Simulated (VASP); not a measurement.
# SiS2 (P1) in VASP: single point with PBE+D3(BJ)

Aim: the single point of SiS2 with PBE+D3(BJ).

Program: VASP 6.6.1. These are calculated values, not measurements. Logs are shortened: lines on timing, memory, paths and dates and some standing lists are left out, and cuts for length are marked.

**1. The cell of the first run**

The typed cell holds 18 atoms: a = 5.650 Å, b = 9.570 Å, c = 9.997 Å, α = 118.60°, β = 106.42°, γ = 90.00°.

**2. Single point, PBE+D3(BJ)**

Contents of INCAR:

```
PREC = Accurate ; ENCUT = 400
EDIFF = 1E-6 ; ISMEAR = -1
SIGMA = 0.02 ; LREAL = False
LASPH = True ; NELM = 120
ALGO = Normal ; ISIF = 2
LWAVE = False ; LCHARG = True
GGA = PE ; IVDW = 12
LELF = True ; LVHAR = True
NBANDS = 63 ; GGA_COMPAT = False
```

Contents of KPOINTS:

```
Automatic mesh
0
Gamma
  2 2 2
  0.5 0.5 0.5
```

Contents of POSCAR:

```
SiS2
1.0
    5.6500000000      0.0000000000      0.0000000000
    0.0000000000      9.5700000000      0.0000000000
   -2.8250000000     -4.7850000000      8.3100000000
Si S
6 12
Direct
    0.2543681144      0.2501520012      0.4940335740
    0.5774882671      0.5849174208      0.1725765343
    0.8993046369      0.9168326306      0.8342036101
    0.0865559853      0.0871318272      0.1655572804
    0.4149680539      0.4135315485      0.8326879663
    0.7582596328      0.7502007846      0.5007865223
    0.4531835901      0.5556300635      0.3384900120
    0.7888752103      0.8829490709      0.0072049338
    0.1349650145      0.2127645659      0.6611696751
    0.2065018299      0.1166078862      0.9949031288
    0.5360124216      0.4503652937      0.6664942238
    0.8903223521      0.7756223802      0.3363264741
    0.3887829691      0.0534941980      0.3285110710
    0.7182227322      0.3866948802      1.0010079422
    0.0461619401      0.7248501201      0.6718962696
    0.2818762761      0.6134397589      1.0029507822
    0.6121977933      0.9438140308      0.6606702768
    0.9508301621      0.2813447410      0.3305105897
```

Potentials or basis: VASP PAW PBE potentials, release 64 (Si, S).

The run is started by

```console
$ cat potpaw_PBE.64/Si/POTCAR potpaw_PBE.64/S/POTCAR > POTCAR
$ mpirun -np 1 vasp_std > vasp.out
```

OUTCAR:

```text
PREC = Accurate
   ENCUT = 400
   EDIFF = 1E-6
   ISMEAR = -1
   LREAL = False
   LASPH = True
   NELM = 120
   ISIF = 2
   GGA = PE
   IVDW = 12
 IVDW          = 12

 ion  position               nearest neighbor table
   1  0.254  0.250  0.494-  11 2.11   9 2.14  18 2.14  13 2.14   4 2.73   5 2.82
   2  0.577  0.585  0.173-   7 2.10  16 2.14  12 2.15  14 2.20   6 2.73   5 2.82
   3  0.899  0.917  0.834-  17 2.13  15 2.15   8 2.15  10 2.18   4 2.76   6 2.77
   4  0.087  0.087  0.166-  18 2.13  10 2.14  13 2.15   8 2.16   1 2.73   3 2.76
   5  0.415  0.414  0.833-   9 2.11  11 2.13  14 2.15  16 2.17   1 2.82   2 2.82
   6  0.758  0.750  0.501-  12 2.10  15 2.11  17 2.14   7 2.14   2 2.73   3 2.77
   7  0.453  0.556  0.338-   2 2.10   6 2.14
   8  0.789  0.883  0.007-   3 2.15   4 2.16
   9  0.135  0.213  0.661-   5 2.11   1 2.14
  10  0.207  0.117  0.995-   4 2.14   3 2.18
  11  0.536  0.450  0.666-   1 2.11   5 2.13
  12  0.890  0.776  0.336-   6 2.10   2 2.15
  13  0.389  0.053  0.329-   1 2.14   4 2.15
  14  0.718  0.387  0.001-   5 2.15   2 2.20
  15  0.046  0.725  0.672-   6 2.11   3 2.15
  16  0.282  0.613  0.003-   2 2.14   5 2.17
  17  0.612  0.944  0.661-   3 2.13   6 2.14
  18  0.951  0.281  0.331-   4 2.13   1 2.14

  LATTYP: Found a body centered orthorhombic cell.
 ALAT       =     5.6500000000
 B/A-ratio  =     1.6938053097
 C/A-ratio  =     2.9415929204

  Lattice vectors:

 A1 = (   2.8250000000,   4.7850000000,  -8.3100000000)
 A2 = (  -2.8250000000,  -4.7850000000,  -8.3100000000)
 A3 = (  -2.8250000000,   4.7850000000,   8.3100000000)

Analysis of symmetry for initial positions (statically):
=====================================================================
 Subroutine PRICEL returns:
 Original cell was already a primitive cell.

 Routine SETGRP: Setting up the symmetry group for a
 body centered orthorhombic supercell.

 Subroutine GETGRP returns: Found  1 space group operations
 (whereof  1 operations were pure point group operations)
 out of a pool of  8 trial point group operations.

The static configuration has the point symmetry C_1 .

Analysis of symmetry for dynamics (positions and initial velocities):
=====================================================================
 Subroutine PRICEL returns:
 Original cell was already a primitive cell.

 Routine SETGRP: Setting up the symmetry group for a
 body centered orthorhombic supercell.

 Subroutine GETGRP returns: Found  1 space group operations
 (whereof  1 operations were pure point group operations)
 out of a pool of  8 trial point group operations.

The dynamic configuration has the point symmetry C_1 .

 Subroutine INISYM returns: Found  1 space group operations
 (whereof  1 operations are pure point group operations),
 and found     1 'primitive' translations

----------------------------------------------------------------------------------------

                                     Primitive cell

  volume of cell :     449.3259

  direct lattice vectors                    reciprocal lattice vectors
     5.650000000  0.000000000  0.000000000     0.176991150  0.000000000  0.060168472
     0.000000000  9.570000000  0.000000000     0.000000000  0.104493208  0.060168472
    -2.825000000 -4.785000000  8.310000000     0.000000000  0.000000000  0.120336943

  length of vectors
     5.650000000  9.570000000  9.996646938     0.186938793  0.120578089  0.120336943

  position of ions in fractional coordinates (direct lattice)
     0.254368114  0.250152001  0.494033574
     0.577488267  0.584917421  0.172576534
     0.899304637  0.916832631  0.834203610
     0.086555985  0.087131827  0.165557280
     0.414968054  0.413531549  0.832687966
     0.758259633  0.750200785  0.500786522
[... 10 lines left out ...]
     0.612197793  0.943814031  0.660670277
     0.950830162  0.281344741  0.330510590

  ion indices of the primitive-cell ions
   primitive index   ion index
                 1           1
                 2           2
                 3           3
                 4           4
                 5           5
                 6           6
[... 10 lines left out ...]
                17          17
                18          18

----------------------------------------------------------------------------------------

 KPOINTS: Automatic mesh

Automatic generation of k-mesh.
 Grid dimensions read from file:
 generate k-points for:    2    2    2

 Generating k-lattice:

  Cartesian coordinates                     Fractional coordinates (reciprocal lattice)
     0.088495575  0.000000000  0.030084236     0.500000000  0.000000000  0.000000000
     0.000000000  0.052246604  0.030084236     0.000000000  0.500000000  0.000000000
     0.000000000  0.000000000  0.060168472     0.000000000  0.000000000  0.500000000

  Length of vectors
     0.093469396  0.060289044  0.060168472

  Shift w.r.t. Gamma in fractional coordinates (k-lattice)
     0.500000000  0.500000000  0.500000000

 Subroutine IBZKPT returns following result:
 ===========================================

 Found      8 irreducible k-points:

 Following reciprocal coordinates:
            Coordinates               Weight
  0.250000  0.250000  0.250000      2.000000
  0.250000 -0.250000  0.500000      2.000000
 -0.250000  0.250000  0.250000      2.000000
 -0.250000 -0.250000  0.000000      2.000000
  0.250000  0.250000  0.500000      2.000000
  0.250000 -0.250000  0.250000      2.000000
 -0.250000 -0.250000  0.250000      2.000000
 -0.250000  0.250000 -0.000000      2.000000
   k-points           NKPTS =      8   k-points in BZ     NKDIM =      8   number of bands    NBANDS=     63
   number of dos      NEDOS =    301   number of ions     NIONS =     18
   total plane-waves  NPLWV = 179200
   dimension x,y,z NGX =    40 NGY =   64 NGZ =   70
   dimension x,y,z NGXF=    80 NGYF=  128 NGZF=  140
   ions per type =               6  12
   NGX,Y,Z   is equivalent  to a cutoff of  11.77, 11.12, 11.64 a.u.
   NGXF,Y,Z  is equivalent  to a cutoff of  23.54, 22.24, 23.28 a.u.
 SYSTEM =  unknown system
   PREC   = accura    normal or accurate (medium, high low for compatibility)
   ISTART =      0    job   : 0-new  1-cont  2-samecut
   ICHARG =      2    charge: 1-file 2-atom 10-const
   ISPIN  =      1    spin polarized calculation?
   LNONCOLLINEAR =      F non collinear calculations
   LSORBIT =      F    spin-orbit coupling
   LASPH  =      T    aspherical Exc in radial PAW
   ENCUT  =  400.0 eV  29.40 Ry    5.42 a.u.   9.21 15.61 16.30*2*pi/ulx,y,z
   NELM   =    120;   NELMIN=  2; NELMDL= -5     # of ELM steps
   EDIFF  = 0.1E-05   stopping-criterion for ELM
   LREAL  =      F    real-space projection
   EDIFFG = 0.1E-04   stopping-criterion for IOM
   NSW    =      0    number of steps for IOM
   IBRION =     -1    ionic relax: 0-MD 1-quasi-New 2-CG
   NFREE  =      0    steps in history (QN), initial steepest desc. (CG)
   ISIF   =      2    stress and relaxation
   ISYM   =      2    0-nonsym 1-usesym 2-fastsym
   POTIM  = 0.5000    time-step for ionic-motion
   TEBEG  =    0.0;   TEEND  =   0.0 temperature during run
   PSTRESS=    0.0 pullay stress
   NELECT =      96.0000    total number of electrons
   NUPDOWN=      -1.0000    fix difference up-down
   EMIN   =  10.00;   EMAX   =-10.00  energy-range for DOS
   EFERMI =   0.00;   METHOD = LEGACY
   ISMEAR =    -1;   SIGMA  =   0.02  broadening in eV -4-tet -1-fermi 0-gaus
   EFERMI_NEDOS =   21; number of points for ismear=-14 and -15
   IALGO  =     38    algorithm
   IMIX   =      4    mixing-type and parameters
     AMIX     =   0.40;   BMIX     =  1.00
     AMIX_MAG =   1.60;   BMIX_MAG =  1.00
  volume/ion in A,a.u.               =      24.96       168.46
  Fermi-wavevector in a.u.,A,eV,Ry     =   0.978689  1.849454 13.032102  0.957832
  Thomas-Fermi vector in A             =   2.109484
   LORBIT       =      0    0 simple, 1 ext, 2 COOP (PROOUT), +10 PAW based schemes
   GGA     = PE    functional components
   LHFCALC =     F    Hartree Fock is set to
   AEXX    =    0.0000 exact exchange contribution
   IVDW    =    12    specifies the selected vdW correction
   LEPSILON=     F    determine dielectric tensor
   LRPA    =     F    only Hartree local field effects (RPA)
 non-spin polarized calculation
  energy-cutoff  :      400.00
  volume of cell :      449.33
 maximum number of plane-waves:      8172
 NGX is ok and might be reduce to    40
   NGX = 19   NGY = 31   NGZ = 33

 number of electron      95.9999998 magnetization

 Free energy of the ion-electron system (eV)
  ---------------------------------------------------
  ext. energy  EPLUGINS =         0.00000000
  ---------------------------------------------------
  free energy    TOTEN  =       -93.79505140 eV

  energy without entropy =      -93.79505140  energy(sigma->0) =      -93.79505140

 E-fermi :   2.3832     XC(G=0):  -8.1914

 val. band max:        1.9194484195   @ k =   0.2500  -0.2500   0.5000
 cond. band min:       5.1129995740   @ k =  -0.2500  -0.2500   0.2500
 fundamental gap:      3.1935511545
 Fermi energy:         2.3831899227

 k-point     1 :       0.2500    0.2500    0.2500
  band No.  band energies     occupation
      1     -12.4091      2.00000
      2     -12.1924      2.00000
      3     -12.0162      2.00000
      4     -11.1646      2.00000
      5     -11.0185      2.00000
      6     -10.4461      2.00000
[... 52 lines left out ...]
     59       6.9538      0.00000
     60       7.0274      0.00000

 k-point     2 :       0.2500   -0.2500    0.5000
  band No.  band energies     occupation
      1     -12.4077      2.00000
      2     -12.1934      2.00000
      3     -12.0171      2.00000
      4     -11.1665      2.00000
      5     -11.0169      2.00000
      6     -10.4449      2.00000
[... 367 lines left out ...]
     59       6.8652      0.00000
     60       7.1078      0.00000

 k-point     8 :      -0.2500    0.2500   -0.0000
  band No.  band energies     occupation
      1     -12.4855      2.00000
      2     -12.1244      2.00000
      3     -11.9425      2.00000
      4     -11.2086      2.00000
      5     -11.0673      2.00000
      6     -10.4313      2.00000
[... 52 lines left out ...]
     59       6.9001      0.00000
     60       7.1430      0.00000
 [bands above 60 left out]

------------------------ aborting loop because EDIFF is reached ----------------------------------------

 Edisp (eV)   -4.18894

 E8    (eV) :    -1.5568

  FORCE on cell =-STRESS in cart. coord.  units (eV):
  Direction    XX          YY          ZZ          XY          YZ          ZX
  --------------------------------------------------------------------------------------
  -------------------------------------------------------------------------------------
  Total      -1.81968    -0.19806    -0.09462     1.15213    -0.37062     0.21486
  in kB      -6.48849    -0.70623    -0.33740     4.10819    -1.32152     0.76612
  external pressure =       -2.51 kB  Pullay stress =        0.00 kB

 VOLUME and BASIS-vectors are now :
 -----------------------------------------------------------------------------
  energy-cutoff  :      400.00
  volume of cell :      449.33
      direct lattice vectors                 reciprocal lattice vectors
     5.650000000  0.000000000  0.000000000     0.176991150  0.000000000  0.060168472
     0.000000000  9.570000000  0.000000000     0.000000000  0.104493208  0.060168472
    -2.825000000 -4.785000000  8.310000000     0.000000000  0.000000000  0.120336943

 POSITION                                       TOTAL-FORCE (eV/Angst)
 -----------------------------------------------------------------------------------
      0.04153      0.03000      4.10542        -0.164028     -0.206230      0.139525
      2.77528      4.77188      1.43411         0.662902     -0.083203     -0.851101
      2.72445      4.78242      6.93223         0.357413      0.044624      0.166987
      0.02134      0.04166      1.37578        -0.006780     -0.240521     -0.270629
     -0.00777     -0.02691      6.91964         0.139881      0.189329      0.529378
      2.86944      4.78316      4.16154        -0.423935     -0.145581      0.333400
[... 10 lines left out ...]
      1.59252      5.87099      5.49017        -0.135499      0.209282      0.196906
      4.43850      1.11098      2.74654         0.120657      0.091788      0.124804
 -----------------------------------------------------------------------------------
    total drift:                                0.000162      0.000035      0.000259

  FREE ENERGIE OF THE ION-ELECTRON SYSTEM (eV)
  ---------------------------------------------------
  free  energy   TOTEN  =       -97.9839931327 eV

  energy  without entropy=      -97.9839931327  energy(sigma->0) =      -97.98399313
```

Run time: 6 min. Hardware: 1 thread of Intel Xeon 8259CL, shared host; peak memory 0.45 GiB.

What came out:

```
Free energy                : -97.9840 eV
Pressure                   : -0.3 GPa
Largest force              : 1.082 eV/Å
Band gap on the k mesh     : 3.19 eV
Dispersion energy per atom : -0.233 eV
```

Forces in eV/Å, atoms in the order of the input:
```
Si  -0.164 -0.206  0.140
Si   0.663 -0.083 -0.851
Si   0.357  0.045  0.167
Si  -0.007 -0.241 -0.271
Si   0.140  0.189  0.529
Si  -0.424 -0.146  0.333
S   -0.147 -0.332  0.093
S    0.285  0.352 -0.180
S   -0.533 -0.493 -0.161
S   -0.422 -0.158 -0.080
S    0.499  0.569  0.137
S    0.101  0.388 -0.395
S   -0.171  0.091  0.040
S   -0.530  0.215  0.215
S    0.155 -0.398  0.152
S    0.212 -0.093 -0.191
S   -0.135  0.209  0.197
S    0.121  0.092  0.125
```

Stress tensor (GPa, compression positive):
```
-0.65  0.41  0.08
 0.41 -0.07 -0.13
 0.08 -0.13 -0.03
```

Caveat: the k points lie up to 0.59 Å⁻¹ apart; the atoms stand as in a frame of molecular dynamics; a shifted mesh leaves out Γ, where band edges can lie; forces of over 1 eV/Å act on the atoms, so gaps and moduli don't describe the material at rest.
